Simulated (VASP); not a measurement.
# Li16H (a cell with a defect) in VASP: a series of runs

The runs below take Li16H (a cell with a defect) through single point, with r2SCAN.

All numbers are computed with VASP 6.6.1; they aren't measurements. Logs are shortened: lines on timing, memory, paths and dates and some standing lists are left out, and cuts for length are marked.

## (1) The cell of the first run

The cell holds a defect, 17 atoms: a = 6.980 Å, b = 6.980 Å, c = 6.980 Å, α = 90.00°, β = 90.00°, γ = 90.00°.

## (2) Single point, r2SCAN

POSCAR

```
Li16H
1.0
    6.9800000000      0.0000000000      0.0000000000
    0.0000000000      6.9800000000      0.0000000000
    0.0000000000      0.0000000000      6.9800000000
Li H
16 1
Direct
   -0.0197564470      0.0467191977      0.0349856734
    0.5365759312     -0.0376217765     -0.0301289398
    0.0004154728      0.4675358166     -0.0287106017
    0.0036962751     -0.0175071633      0.4902435530
    0.2577936963      0.2494555874      0.2341117479
    0.4733810888      0.4549856734     -0.0153724928
    0.4913037249      0.0255873926      0.4845415473
    0.7538538682      0.2519914040      0.2306733524
    0.0021489971      0.4904727794      0.4906303725
    0.2340974212      0.7681805158      0.2646275072
    0.2464040115      0.2144412607      0.7896848138
    0.4918481375      0.4962893983      0.5405444126
    0.7765186246      0.7522349570      0.2275358166
    0.7429083095      0.2443982808      0.7525644699
    0.2436389685      0.7931088825      0.7866189112
    0.7727507163      0.7973495702      0.7602578797
   -0.0265329513      0.1382664756      0.7260888252
```

INCAR.step1

```
SYSTEM = Li16H
PREC = Accurate
ENCUT = 520
ISMEAR = -1
SIGMA = 0.05
LREAL = Auto
LASPH = .TRUE.
NELM = 80
NBANDS = 38
GGA = PE
ALGO = Normal
EDIFF = 1E-4
LWAVE = .TRUE.
LCHARG = .FALSE.
```

INCAR.step2

```
SYSTEM = Li16H
PREC = Accurate
ENCUT = 520
EDIFF = 1E-6
ISMEAR = -1
SIGMA = 0.05
LREAL = Auto
LASPH = .TRUE.
NELM = 80
ALGO = Normal
ISIF = 2
LWAVE = .FALSE.
LCHARG = .FALSE.
METAGGA = R2SCAN
LMIXTAU = .TRUE.
NBANDS = 38
ISTART = 1
```

KPOINTS

```
regular mesh
0
G
  2 2 2
  0 0 0
```

Potentials or basis: VASP PAW PBE potentials, release 64 (Li_sv, H).

On the command line:

```bash
cat potpaw_PBE.64/Li_sv/POTCAR potpaw_PBE.64/H/POTCAR > POTCAR
cp INCAR.step1 INCAR
mpirun -np 1 vasp_std > vasp.out
cp INCAR.step2 INCAR
mpirun -np 1 vasp_std > vasp.out
```

OUTCAR:

```text
SYSTEM = Li16H
   PREC = Accurate
   ENCUT = 520
   EDIFF = 1E-6
   ISMEAR = -1
   LREAL = Auto
   LASPH = .TRUE.
   NELM = 80
   ISIF = 2
   METAGGA = R2SCAN
   ISTART = 1

 ion  position               nearest neighbor table
   1  0.980  0.047  0.035-   8 2.53
   2  0.537  0.962  0.970-  16 2.49
   3  0.000  0.468  0.971-
   4  0.004  0.982  0.490-
   5  0.258  0.249  0.234-
   6  0.473  0.455  0.985-
   7  0.491  0.026  0.485-
   8  0.754  0.252  0.231-   1 2.53
   9  0.002  0.490  0.491-
  10  0.234  0.768  0.265-
  11  0.246  0.214  0.790-
  12  0.492  0.496  0.541-
  13  0.777  0.752  0.228-
  14  0.743  0.244  0.753-
  15  0.244  0.793  0.787-
  16  0.773  0.797  0.760-   2 2.49
  17  0.973  0.138  0.726-

  LATTYP: Found a simple cubic cell.
 ALAT       =     6.9800000000

  Lattice vectors:

 A1 = (   6.9800000000,   0.0000000000,   0.0000000000)
 A2 = (   0.0000000000,   6.9800000000,   0.0000000000)
 A3 = (   0.0000000000,   0.0000000000,   6.9800000000)

Analysis of symmetry for initial positions (statically):
=====================================================================
 Subroutine PRICEL returns:
 Original cell was already a primitive cell.

 Routine SETGRP: Setting up the symmetry group for a
 simple cubic supercell.

 Subroutine GETGRP returns: Found  1 space group operations
 (whereof  1 operations were pure point group operations)
 out of a pool of 48 trial point group operations.

The static configuration has the point symmetry C_1 .

Analysis of symmetry for dynamics (positions and initial velocities):
=====================================================================
 Subroutine PRICEL returns:
 Original cell was already a primitive cell.

 Routine SETGRP: Setting up the symmetry group for a
 simple cubic supercell.

 Subroutine GETGRP returns: Found  1 space group operations
 (whereof  1 operations were pure point group operations)
 out of a pool of 48 trial point group operations.

The dynamic configuration has the point symmetry C_1 .

 Subroutine INISYM returns: Found  1 space group operations
 (whereof  1 operations are pure point group operations),
 and found     1 'primitive' translations

----------------------------------------------------------------------------------------

                                     Primitive cell

  volume of cell :     340.0684

  direct lattice vectors                    reciprocal lattice vectors
     6.980000000  0.000000000  0.000000000     0.143266476  0.000000000  0.000000000
     0.000000000  6.980000000  0.000000000     0.000000000  0.143266476  0.000000000
     0.000000000  0.000000000  6.980000000     0.000000000  0.000000000  0.143266476

  length of vectors
     6.980000000  6.980000000  6.980000000     0.143266476  0.143266476  0.143266476

  position of ions in fractional coordinates (direct lattice)
     0.980243553  0.046719198  0.034985673
     0.536575931  0.962378223  0.969871060
     0.000415473  0.467535817  0.971289398
     0.003696275  0.982492837  0.490243553
     0.257793696  0.249455587  0.234111748
     0.473381089  0.454985673  0.984627507
[... 9 lines left out ...]
     0.772750716  0.797349570  0.760257880
     0.973467049  0.138266476  0.726088825

  ion indices of the primitive-cell ions
   primitive index   ion index
                 1           1
                 2           2
                 3           3
                 4           4
                 5           5
                 6           6
[... 9 lines left out ...]
                16          16
                17          17

----------------------------------------------------------------------------------------

 KPOINTS: regular mesh

Automatic generation of k-mesh.
 Grid dimensions read from file:
 generate k-points for:    2    2    2

 Generating k-lattice:

  Cartesian coordinates                     Fractional coordinates (reciprocal lattice)
     0.071633238  0.000000000  0.000000000     0.500000000  0.000000000  0.000000000
     0.000000000  0.071633238  0.000000000     0.000000000  0.500000000  0.000000000
     0.000000000  0.000000000  0.071633238     0.000000000  0.000000000  0.500000000

  Length of vectors
     0.071633238  0.071633238  0.071633238

  Shift w.r.t. Gamma in fractional coordinates (k-lattice)
     0.000000000  0.000000000  0.000000000

 Subroutine IBZKPT returns following result:
 ===========================================

 Found      8 irreducible k-points:

 Following reciprocal coordinates:
            Coordinates               Weight
  0.000000  0.000000  0.000000      1.000000
  0.500000  0.000000  0.000000      1.000000
  0.000000  0.500000  0.000000      1.000000
  0.000000  0.000000  0.500000      1.000000
  0.500000  0.500000  0.000000      1.000000
  0.000000  0.500000  0.500000      1.000000
  0.500000  0.000000  0.500000      1.000000
  0.500000  0.500000  0.500000      1.000000
   k-points           NKPTS =      8   k-points in BZ     NKDIM =      8   number of bands    NBANDS=     38
   number of dos      NEDOS =    301   number of ions     NIONS =     17
   total plane-waves  NPLWV = 157464
   dimension x,y,z NGX =    54 NGY =   54 NGZ =   54
   dimension x,y,z NGXF=   108 NGYF=  108 NGZF=  108
   ions per type =              16   1
   NGX,Y,Z   is equivalent  to a cutoff of  12.86, 12.86, 12.86 a.u.
   NGXF,Y,Z  is equivalent  to a cutoff of  25.72, 25.72, 25.72 a.u.
 SYSTEM =  Li16H
   PREC   = accura    normal or accurate (medium, high low for compatibility)
   ISTART =      1    job   : 0-new  1-cont  2-samecut
   ICHARG =      0    charge: 1-file 2-atom 10-const
   ISPIN  =      1    spin polarized calculation?
   LNONCOLLINEAR =      F non collinear calculations
   LSORBIT =      F    spin-orbit coupling
   LASPH  =      T    aspherical Exc in radial PAW
   ENCUT  =  520.0 eV  38.22 Ry    6.18 a.u.  12.98 12.98 12.98*2*pi/ulx,y,z
   NELM   =     80;   NELMIN=  2; NELMDL=  0     # of ELM steps
   EDIFF  = 0.1E-05   stopping-criterion for ELM
   LREAL  =      T    real-space projection
   EDIFFG = 0.1E-04   stopping-criterion for IOM
   NSW    =      0    number of steps for IOM
   IBRION =     -1    ionic relax: 0-MD 1-quasi-New 2-CG
   NFREE  =      0    steps in history (QN), initial steepest desc. (CG)
   ISIF   =      2    stress and relaxation
   ISYM   =      2    0-nonsym 1-usesym 2-fastsym
   POTIM  = 0.5000    time-step for ionic-motion
   TEBEG  =    0.0;   TEEND  =   0.0 temperature during run
   PSTRESS=    0.0 pullay stress
   NELECT =      49.0000    total number of electrons
   NUPDOWN=      -1.0000    fix difference up-down
   EMIN   =  10.00;   EMAX   =-10.00  energy-range for DOS
   EFERMI =   0.00;   METHOD = LEGACY
   ISMEAR =    -1;   SIGMA  =   0.05  broadening in eV -4-tet -1-fermi 0-gaus
   EFERMI_NEDOS =   21; number of points for ismear=-14 and -15
   IALGO  =     38    algorithm
   IMIX   =      4    mixing-type and parameters
     AMIX     =   0.40;   BMIX     =  1.00
     AMIX_MAG =   1.60;   BMIX_MAG =  1.00
  volume/ion in A,a.u.               =      20.00       134.99
  Fermi-wavevector in a.u.,A,eV,Ry     =   0.858258  1.621873 10.022155  0.736608
  Thomas-Fermi vector in A             =   1.975436
   LORBIT       =      0    0 simple, 1 ext, 2 COOP (PROOUT), +10 PAW based schemes
   METAGGA = R2SCAN    functional components
   LHFCALC =     F    Hartree Fock is set to
   AEXX    =    0.0000 exact exchange contribution
   IVDW    =     0    specifies the selected vdW correction
   LEPSILON=     F    determine dielectric tensor
   LRPA    =     F    only Hartree local field effects (RPA)
 non-spin polarized calculation
  energy-cutoff  :      520.00
  volume of cell :      340.07
 maximum number of plane-waves:      9124
 NGX is ok and might be reduce to    54

 number of electron      48.9999989 magnetization

 Free energy of the ion-electron system (eV)
  ---------------------------------------------------
  ext. energy  EPLUGINS =         0.00000000
  ---------------------------------------------------
  free energy    TOTEN  =       -40.89866202 eV

  energy without entropy =      -40.82365487  energy(sigma->0) =      -40.86115844

 E-fermi :   0.4424     XC(G=0):  -7.3621

 val. band max:        0.4351579088   @ k =   0.5000   0.5000   0.0000
 cond. band min:       0.4545547093   @ k =   0.0000   0.5000   0.5000
 fundamental gap:      0.0193968005
 Fermi energy:         0.4424070446

 k-point     1 :       0.0000    0.0000    0.0000
  band No.  band energies     occupation
      1     -48.0781      2.00000
      2     -47.9901      2.00000
      3     -47.9548      2.00000
      4     -47.8395      2.00000
      5     -47.7988      2.00000
      6     -47.7535      2.00000
[... 28 lines left out ...]
     35       3.7860      0.00000
     36       3.9132      0.00000

 k-point     2 :       0.5000    0.0000    0.0000
  band No.  band energies     occupation
      1     -48.0781      2.00000
      2     -47.9901      2.00000
      3     -47.9548      2.00000
      4     -47.8395      2.00000
      5     -47.7988      2.00000
      6     -47.7535      2.00000
[... 28 lines left out ...]
     35       3.8959      0.00000
     36       3.9789      0.00000

 k-point     3 :       0.0000    0.5000    0.0000
  band No.  band energies     occupation
      1     -48.0781      2.00000
      2     -47.9901      2.00000
      3     -47.9548      2.00000
      4     -47.8395      2.00000
      5     -47.7988      2.00000
      6     -47.7535      2.00000
[... 28 lines left out ...]
     35       4.0137      0.00000
     36       4.0905      0.00000
[... 118 lines left out ...]
 k-point     7 :       0.5000    0.0000    0.5000
  band No.  band energies     occupation
      1     -48.0781      2.00000
      2     -47.9901      2.00000
      3     -47.9548      2.00000
      4     -47.8395      2.00000
      5     -47.7988      2.00000
      6     -47.7535      2.00000
[... 28 lines left out ...]
     35       4.4195      0.00000
     36       4.6853      0.00000

 k-point     8 :       0.5000    0.5000    0.5000
  band No.  band energies     occupation
      1     -48.0781      2.00000
      2     -47.9901      2.00000
      3     -47.9548      2.00000
      4     -47.8395      2.00000
      5     -47.7988      2.00000
      6     -47.7535      2.00000
[... 28 lines left out ...]
     35       3.4658      0.00000
     36       3.5193      0.00000
 [bands above 36 left out]

------------------------ aborting loop because EDIFF is reached ----------------------------------------

  FORCE on cell =-STRESS in cart. coord.  units (eV):
  Direction    XX          YY          ZZ          XY          YZ          ZX
  --------------------------------------------------------------------------------------
  -------------------------------------------------------------------------------------
  Total        0.1182710     -0.9432631     -0.6819988     -0.3471648      0.3035410     -0.6815752
  in kB        0.5572146     -4.4440320     -3.2131273     -1.6356109      1.4300842     -3.2111317
  external PRESSURE =      -2.3666482 kB  Pullay stress =       0.0000000 kB

 VOLUME and BASIS-vectors are now :
 -----------------------------------------------------------------------------
  energy-cutoff  :      520.00
  volume of cell :      340.07
      direct lattice vectors                 reciprocal lattice vectors
     6.980000000  0.000000000  0.000000000     0.143266476  0.000000000  0.000000000
     0.000000000  6.980000000  0.000000000     0.000000000  0.143266476  0.000000000
     0.000000000  0.000000000  6.980000000     0.000000000  0.000000000  0.143266476

 POSITION                                       TOTAL-FORCE (eV/Angst)
 -----------------------------------------------------------------------------------
      6.84210      0.32610      0.24420         0.189763     -0.170549     -0.509682
      3.74530      6.71740      6.76970        -0.417617      0.391536      0.544971
      0.00290      3.26340      6.77960        -0.025904      0.402279      0.005215
      0.02580      6.85780      3.42190        -0.109421      0.588687      0.265294
      1.79940      1.74120      1.63410        -0.015137     -0.086860      0.176063
      3.30420      3.17580      6.87270         0.313662      0.414540      0.108573
[... 9 lines left out ...]
      5.39380      5.56550      5.30660         0.246643     -0.378341     -0.257918
      6.79480      0.96510      5.06810         0.357950     -0.200795      0.238896
 -----------------------------------------------------------------------------------
    total drift:                                0.042901      0.094772      0.088360

  FREE ENERGIE OF THE ION-ELECTRON SYSTEM (eV)
  ---------------------------------------------------
  free  energy   TOTEN  =       -40.8986620221 eV

  energy  without entropy=      -40.8236548652  energy(sigma->0) =      -40.86115844
```

Wall time 13 min (1 thread of Intel Xeon 8259CL, shared host); peak memory 0.44 GiB.

What came out:

```
Free energy            : -40.8987 eV
Largest force          : 0.790 eV/Å
Band gap on the k mesh : zero (an odd number of electrons rules out a gap without spin polarisation)
```

Forces on the atoms (eV/Å):
```
Li   0.190 -0.171 -0.510
Li  -0.418  0.392  0.545
Li  -0.026  0.402  0.005
Li  -0.109  0.589  0.265
Li  -0.015 -0.087  0.176
Li   0.314  0.415  0.109
Li   0.145 -0.157  0.042
Li  -0.267  0.123  0.255
Li   0.056 -0.148  0.200
Li   0.248 -0.191 -0.398
Li  -0.291 -0.177 -0.474
Li  -0.034  0.197 -0.105
Li  -0.269 -0.208  0.080
Li   0.019 -0.072 -0.076
Li  -0.146 -0.327 -0.098
Li   0.247 -0.378 -0.258
H    0.358 -0.201  0.239
```

Caveat: the k points lie up to 0.45 Å⁻¹ apart, too coarse for converged energies and pressures of a metal; the cutoff is under 1.25 times the usual one of these potentials, so pressure, stress and relaxed cells hold a basis-set (Pulay) error; the atoms stand as in a frame of molecular dynamics; the PAW data sets were made with another functional, which shifts forces and pressure a little.

[end of part 1 of 2]
